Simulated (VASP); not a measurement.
# HCl (Imm2) in VASP: relaxation of cell and atoms with PBEsol

Aim: the relaxation of cell and atoms of HCl with PBEsol.

Program: VASP 6.6.1. These are calculated values, not measurements. Logs are shortened: lines on timing, memory, paths and dates and some standing lists are left out, and cuts for length are marked.

### Step 1. The cell of the first run

It takes space group Imm2 (No. 44, orthorhombic). Conventional cell: a = 4.251 Å, b = 5.748 Å, c = 4.344 Å, α = 90.00°, β = 90.00°, γ = 90.00°. H (site symmetry mm2) has 1 Cl at 1.28 Å within 1.7 Å. Within 1.7 Å of Cl (site symmetry mm2) lie 1 H at 1.28 Å.

### Step 2. Relaxation of cell and atoms, PBEsol

The input, INCAR:

```
SYSTEM = HCl
PREC = Accurate ; ENCUT = 910
EDIFF = 1E-7 ; ISMEAR = 0
SIGMA = 0.02 ; LREAL = .False.
LASPH = .True. ; NELM = 120
ALGO = Normal ; ISIF = 3
LWAVE = .False. ; LCHARG = .False.
GGA = PS ; IBRION = 2
NSW = 100 ; EDIFFG = -0.005
GGA_COMPAT = .False. ; NELMIN = 4
```

The input, KPOINTS:

```
Automatic mesh
0
Gamma
  8 8 8
  0 0 0
```

The input, POSCAR:

```
HCl
1.0
   -2.1253690000      2.8741810000      2.1719040000
    2.1253690000     -2.8741810000      2.1719040000
    2.1253690000      2.8741810000     -2.1719040000
H Cl
1 1
Direct
    0.6865240000      0.6865240000      0.0000000000
    0.9814760000      0.9814760000      0.0000000000
```

Potentials or basis: VASP PAW PBE potentials, release 64 (H_h, Cl).

Run with:

```
$ cat potpaw_PBE.64/H_h/POTCAR potpaw_PBE.64/Cl/POTCAR > POTCAR
$ mpirun -np 1 vasp_std > vasp.out
```

OUTCAR:

```text
SYSTEM = HCl
   PREC = Accurate
   ENCUT = 910
   EDIFF = 1E-7
   ISMEAR = 0
   LREAL = .False.
   LASPH = .True.
   NELM = 120
   ISIF = 3
   GGA = PS
   IBRION = 2
   NSW = 100
   EDIFFG = -0.005
   NELMIN = 4

 ion  position               nearest neighbor table
   1  0.687  0.687  0.000-   2 1.28
   2  0.981  0.981  0.000-   1 1.28

  LATTYP: Found a body centered orthorhombic cell.
 ALAT       =     4.2507380000
 B/A-ratio  =     1.0218950215
 C/A-ratio  =     1.3523209382

  Lattice vectors:

 A1 = (  -2.1253690000,  -2.8741810000,   2.1719040000)
 A2 = (   2.1253690000,  -2.8741810000,  -2.1719040000)
 A3 = (   2.1253690000,   2.8741810000,   2.1719040000)

Analysis of symmetry for initial positions (statically):
=====================================================================
 Subroutine PRICEL returns:
 Original cell was already a primitive cell.

 Routine SETGRP: Setting up the symmetry group for a
 body centered orthorhombic supercell.

 Subroutine GETGRP returns: Found  4 space group operations
 (whereof  4 operations were pure point group operations)
 out of a pool of  8 trial point group operations.

The static configuration has the point symmetry C_2v.

Analysis of symmetry for dynamics (positions and initial velocities):
=====================================================================
 Subroutine PRICEL returns:
 Original cell was already a primitive cell.

 Routine SETGRP: Setting up the symmetry group for a
 body centered orthorhombic supercell.

 Subroutine GETGRP returns: Found  4 space group operations
 (whereof  4 operations were pure point group operations)
 out of a pool of  8 trial point group operations.

The dynamic configuration has the point symmetry C_2v.

 Subroutine INISYM returns: Found  4 space group operations
 (whereof  4 operations are pure point group operations),
 and found     1 'primitive' translations

----------------------------------------------------------------------------------------

                                     Primitive cell

  volume of cell :      53.0700

  direct lattice vectors                    reciprocal lattice vectors
    -2.125369000  2.874181000  2.171904000     0.000000000  0.173962600  0.230212753
     2.125369000 -2.874181000  2.171904000     0.235253267  0.000000000  0.230212753
     2.125369000  2.874181000 -2.171904000     0.235253267  0.173962600  0.000000000

  length of vectors
     4.182735563  4.182735563  4.182735563     0.288549646  0.329153477  0.292586886

  position of ions in fractional coordinates (direct lattice)
     0.686524000  0.686524000  0.000000000
     0.981476000  0.981476000  0.000000000

  ion indices of the primitive-cell ions
   primitive index   ion index
                 1           1
                 2           2

----------------------------------------------------------------------------------------

 KPOINTS: Automatic mesh

Automatic generation of k-mesh.
 Grid dimensions read from file:
 generate k-points for:    8    8    8

 Generating k-lattice:

  Cartesian coordinates                     Fractional coordinates (reciprocal lattice)
     0.000000000  0.021745325  0.028776594     0.125000000 -0.000000000  0.000000000
     0.029406658  0.000000000  0.028776594    -0.000000000  0.125000000  0.000000000
     0.029406658  0.021745325  0.000000000     0.000000000  0.000000000  0.125000000

  Length of vectors
     0.036068706  0.041144185  0.036573361

  Shift w.r.t. Gamma in fractional coordinates (k-lattice)
     0.000000000  0.000000000  0.000000000

 Subroutine IBZKPT returns following result:
 ===========================================

 Found     95 irreducible k-points:

 Following reciprocal coordinates:
            Coordinates               Weight
  0.000000  0.000000  0.000000      1.000000
  0.125000  0.000000  0.000000      4.000000
  0.250000  0.000000  0.000000      4.000000
  0.375000  0.000000 -0.000000      4.000000
  0.500000  0.000000  0.000000      2.000000
 -0.000000  0.125000  0.000000      4.000000
[... 16 lines left out ...]
  0.125000  0.375000  0.000000      8.000000
  0.250000  0.375000  0.000000      8.000000
 [... further k-points ...]
   k-points           NKPTS =     95   k-points in BZ     NKDIM =     95   number of bands    NBANDS=      8
   number of dos      NEDOS =    301   number of ions     NIONS =      2
   total plane-waves  NPLWV =  74088
   dimension x,y,z NGX =    42 NGY =   42 NGZ =   42
   dimension x,y,z NGXF=    84 NGYF=   84 NGZF=   84
   ions per type =               1   1
   NGX,Y,Z   is equivalent  to a cutoff of  16.69, 16.69, 16.69 a.u.
   NGXF,Y,Z  is equivalent  to a cutoff of  33.39, 33.39, 33.39 a.u.
 SYSTEM =  HCl
   PREC   = accura    normal or accurate (medium, high low for compatibility)
   ISTART =      0    job   : 0-new  1-cont  2-samecut
   ICHARG =      2    charge: 1-file 2-atom 10-const
   ISPIN  =      1    spin polarized calculation?
   LNONCOLLINEAR =      F non collinear calculations
   LSORBIT =      F    spin-orbit coupling
   LASPH  =      T    aspherical Exc in radial PAW
   ENCUT  =  910.0 eV  66.88 Ry    8.18 a.u.  10.29 10.29 10.29*2*pi/ulx,y,z
   NELM   =    120;   NELMIN=  4; NELMDL= -5     # of ELM steps
   EDIFF  = 0.1E-06   stopping-criterion for ELM
   LREAL  =      F    real-space projection
   EDIFFG = -.5E-02   stopping-criterion for IOM
   NSW    =    100    number of steps for IOM
   IBRION =      2    ionic relax: 0-MD 1-quasi-New 2-CG
   NFREE  =      1    steps in history (QN), initial steepest desc. (CG)
   ISIF   =      3    stress and relaxation
   ISYM   =      2    0-nonsym 1-usesym 2-fastsym
   POTIM  = 0.5000    time-step for ionic-motion
   TEBEG  =    0.0;   TEEND  =   0.0 temperature during run
   PSTRESS=    0.0 pullay stress
   NELECT =       8.0000    total number of electrons
   NUPDOWN=      -1.0000    fix difference up-down
   EMIN   =  10.00;   EMAX   =-10.00  energy-range for DOS
   EFERMI =   0.00;   METHOD = LEGACY
   ISMEAR =     0;   SIGMA  =   0.02  broadening in eV -4-tet -1-fermi 0-gaus
   EFERMI_NEDOS =   21; number of points for ismear=-14 and -15
   IALGO  =     38    algorithm
   IMIX   =      4    mixing-type and parameters
     AMIX     =   0.40;   BMIX     =  1.00
     AMIX_MAG =   1.60;   BMIX_MAG =  1.00
  volume/ion in A,a.u.               =      26.53       179.07
  Fermi-wavevector in a.u.,A,eV,Ry     =   0.871275  1.646471 10.328451  0.759120
  Thomas-Fermi vector in A             =   1.990359
   LORBIT       =      0    0 simple, 1 ext, 2 COOP (PROOUT), +10 PAW based schemes
   GGA     = PS    functional components
   LHFCALC =     F    Hartree Fock is set to
   AEXX    =    0.0000 exact exchange contribution
   IVDW    =     0    specifies the selected vdW correction
   LEPSILON=     F    determine dielectric tensor
   LRPA    =     F    only Hartree local field effects (RPA)
 conjugate gradient relaxation of ions
 non-spin polarized calculation
 Gauss-broadening in eV      SIGMA  =   0.02
  energy-cutoff  :      910.00
  volume of cell :       53.07
 maximum number of plane-waves:      3329
 NGX is ok and might be reduce to    42
   NGX = 21   NGY = 21   NGZ = 21

--------------------------------------- Ionic step        1  -------------------------------------------

 number of electron       7.9999999 magnetization

 Free energy of the ion-electron system (eV)
  ---------------------------------------------------
  ext. energy  EPLUGINS =         0.00000000
  ---------------------------------------------------
  free energy    TOTEN  =        -6.11600043 eV

  energy without entropy =       -6.11600043  energy(sigma->0) =       -6.11600043

------------------------ aborting loop because EDIFF is reached ----------------------------------------

  FORCE on cell =-STRESS in cart. coord.  units (eV):
  Direction    XX          YY          ZZ          XY          YZ          ZX
  --------------------------------------------------------------------------------------
  -------------------------------------------------------------------------------------
  Total       -0.0374322     -0.1267806      0.3708396      0.0000000      0.0000000      0.0000000
  in kB       -1.1300745     -3.8274916     11.1956061      0.0000000      0.0000000      0.0000000
  external PRESSURE =       2.0793467 kB  Pullay stress =       0.0000000 kB
[... 89 lines left out ...]
  FREE ENERGIE OF THE ION-ELECTRON SYSTEM (eV)
  ---------------------------------------------------
  free  energy   TOTEN  =        -6.1172033645 eV

  energy  without entropy=       -6.1172033645  energy(sigma->0) =       -6.11720336

 E-fermi :   3.6311     XC(G=0):  -9.4551

 val. band max:        3.5163986644   @ k =   0.0000   0.0000   0.0000
 cond. band min:       5.7045714550   @ k =   0.5000   0.5000   0.5000
 fundamental gap:      2.1881727906
 Fermi energy:         3.6311142275

 k-point     1 :       0.0000    0.0000    0.0000
  band No.  band energies     occupation
      1     -14.5764      2.00000
      2      -2.2556      2.00000
      3       0.8716      2.00000
      4       3.5164      2.00000
      5       6.4695      0.00000
      6      11.4607      0.00000
      7      12.5624      0.00000
      8      14.9301      0.00000
[... 243 lines left out ...]
 k-point    24 :       0.2500    0.3750    0.0000
  band No.  band energies     occupation
      1     -13.0835      2.00000
      2      -4.3205      2.00000
      3      -0.5838      2.00000
      4       0.1879      2.00000
      5       8.1135      0.00000
      6      12.3000      0.00000
      7      13.4357      0.00000
      8      15.3675      0.00000

 [... further k-points ...]

[... ionic steps 4 to 83 ...]

--------------------------------------- Ionic step       84  -------------------------------------------

 number of electron       8.0000000 magnetization

------------------------ aborting loop because EDIFF is reached ----------------------------------------

  FORCE on cell =-STRESS in cart. coord.  units (eV):
  Direction    XX          YY          ZZ          XY          YZ          ZX
  --------------------------------------------------------------------------------------
  -------------------------------------------------------------------------------------
  Total       -0.0029360     -0.0048138      0.0015428      0.0000000      0.0000000      0.0000000
  in kB       -0.1157847     -0.1898336      0.0608402      0.0000000      0.0000000      0.0000000
  external PRESSURE =      -0.0815927 kB  Pullay stress =       0.0000000 kB
[... 57 lines left out ...]
  energy  without entropy=       -6.1726665829  energy(sigma->0) =       -6.17266658

--------------------------------------- Ionic step       86  -------------------------------------------

 number of electron       8.0000000 magnetization

 Free energy of the ion-electron system (eV)
  ---------------------------------------------------
  ext. energy  EPLUGINS =         0.00000000
  ---------------------------------------------------
  free energy    TOTEN  =        -6.17267513 eV

  energy without entropy =       -6.17267513  energy(sigma->0) =       -6.17267513

 E-fermi :  -2.2831     XC(G=0):  -7.2457

 val. band max:       -2.4194919244   @ k =   0.0000   0.0000   0.0000
 cond. band min:       2.6858959637   @ k =   0.0000   0.0000   0.0000
 fundamental gap:      5.1053878881
 Fermi energy:        -2.2831472182

 k-point     1 :       0.0000    0.0000    0.0000
  band No.  band energies     occupation
      1     -16.5451      2.00000
      2      -6.0705      2.00000
      3      -2.4314      2.00000
      4      -2.4195      2.00000
      5       2.6859      0.00000
      6       7.9858      0.00000
      7       9.3747      0.00000
      8       9.4375      0.00000
[... 243 lines left out ...]
 k-point    24 :       0.2500    0.3750    0.0000
  band No.  band energies     occupation
      1     -16.1634      2.00000
      2      -6.8847      2.00000
      3      -3.5756      2.00000
      4      -3.1064      2.00000
      5       4.8160      0.00000
      6       7.2979      0.00000
      7       8.6893      0.00000
      8       8.8791      0.00000

 [... further k-points ...]

------------------------ aborting loop because EDIFF is reached ----------------------------------------

  FORCE on cell =-STRESS in cart. coord.  units (eV):
  Direction    XX          YY          ZZ          XY          YZ          ZX
  --------------------------------------------------------------------------------------
  -------------------------------------------------------------------------------------
  Total       -0.0022252     -0.0076430     -0.0010123      0.0000000      0.0000000      0.0000000
  in kB       -0.0879075     -0.3019373     -0.0399898      0.0000000      0.0000000      0.0000000
  external PRESSURE =      -0.1432782 kB  Pullay stress =       0.0000000 kB
[... 17 lines left out ...]
  FREE ENERGIE OF THE ION-ELECTRON SYSTEM (eV)
  ---------------------------------------------------
  free  energy   TOTEN  =        -6.1726751345 eV

  energy  without entropy=       -6.1726751345  energy(sigma->0) =       -6.17267513

 reached required accuracy - stopping structural energy minimisation
```

It took 54 min on 1 thread of Intel Xeon Platinum 8259CL at 2.50GHz (Skylake/Cascade Lake), shared host; peak memory 0.33 GiB.

What came out:

- Free energy: -6.1727 eV
- Relaxed volume: 20.28 Å³/atom
- Relaxed cell: a = 3.823 Å, b = 3.823 Å, c = 3.823 Å, α = 118.28°, β = 117.92°, γ = 93.33°
- Space group after relaxing (to 0.1 Å): I4mm (No. 107)
- Energy gained by relaxing: 28.3 meV/atom
- Ionic steps: 86
- Pressure after relaxing: 0.0 GPa
- Band gap on the k mesh: 5.11 eV

Forces in eV/Å, atoms in the order of the input:
```
H    0.000  0.000 -0.002
Cl   0.000  0.000  0.002
```

Step by step:
| step | energy change (eV) | largest force (eV/Å) | pressure (GPa) | volume (Å³) |
| --- | --- | --- | --- | --- |
| 1 | 0.0000 | 0.2440 | 0.21 | 53.07 |
| 4 | -0.0012 | 0.0252 | -0.14 | 53.14 |
| 7 | -0.0056 | 0.0218 | -0.13 | 51.70 |
| 10 | -0.0414 | 0.2211 | 0.71 | 39.32 |
| 13 | -0.0398 | 0.5122 | 1.48 | 37.40 |
| 16 | -0.0409 | 0.4628 | 1.42 | 37.18 |
| 19 | -0.0433 | 0.0769 | 1.02 | 35.29 |
| 22 | -0.0450 | 0.1130 | 0.91 | 36.18 |
| 25 | -0.0463 | 0.0685 | 0.39 | 37.29 |
| 28 | -0.0477 | 0.0115 | 0.43 | 37.69 |
| 31 | -0.0509 | 0.1964 | 0.57 | 39.20 |
| 34 | -0.0532 | 0.1186 | -0.14 | 40.47 |
| 37 | -0.0540 | 0.0669 | -0.19 | 42.04 |
| 40 | -0.0542 | 0.0066 | -0.05 | 41.84 |
| 43 | -0.0552 | 0.0174 | -0.02 | 40.74 |
| 46 | -0.0556 | 0.0034 | 0.13 | 39.42 |
| 49 | -0.0562 | 0.0898 | -0.06 | 39.36 |
| 52 | -0.0564 | 0.0102 | 0.12 | 39.32 |
| 55 | -0.0564 | 0.0020 | 0.10 | 39.34 |
| 58 | -0.0565 | 0.0157 | 0.05 | 39.50 |
| 61 | -0.0565 | 0.0068 | 0.04 | 39.75 |
| 64 | -0.0565 | 0.0041 | 0.05 | 39.78 |
| 67 | -0.0566 | 0.0046 | 0.01 | 40.02 |
| 70 | -0.0566 | 0.0112 | 0.02 | 40.21 |
| 73 | -0.0566 | 0.0046 | 0.00 | 40.29 |
| 76 | -0.0566 | 0.0191 | 0.01 | 40.53 |
| 79 | -0.0566 | 0.0032 | -0.02 | 40.60 |
| 82 | -0.0567 | 0.0217 | 0.01 | 40.63 |
| 85 | -0.0567 | 0.0076 | -0.01 | 40.60 |
| 86 | -0.0567 | 0.0023 | -0.01 | 40.56 |

Final structure:
```
CELL_PARAMETERS angstrom
-1.96085 1.97104 2.62336
1.96085 -1.97104 2.62336
1.96085 1.97104 -2.62336
ATOMIC_POSITIONS crystal
H 0.71056 0.71056 0.00000
Cl 0.95744 0.95744 0.00000
```

Caveat: the volume moved by over 15 % at a fixed basis, so the end points are rough; this functional lacks dispersion, which holds the molecules together, so the pressure and a relaxed volume are unreliable; the PAW data sets were made with another functional, which shifts forces and pressure a little. A k mesh can miss the band edges.
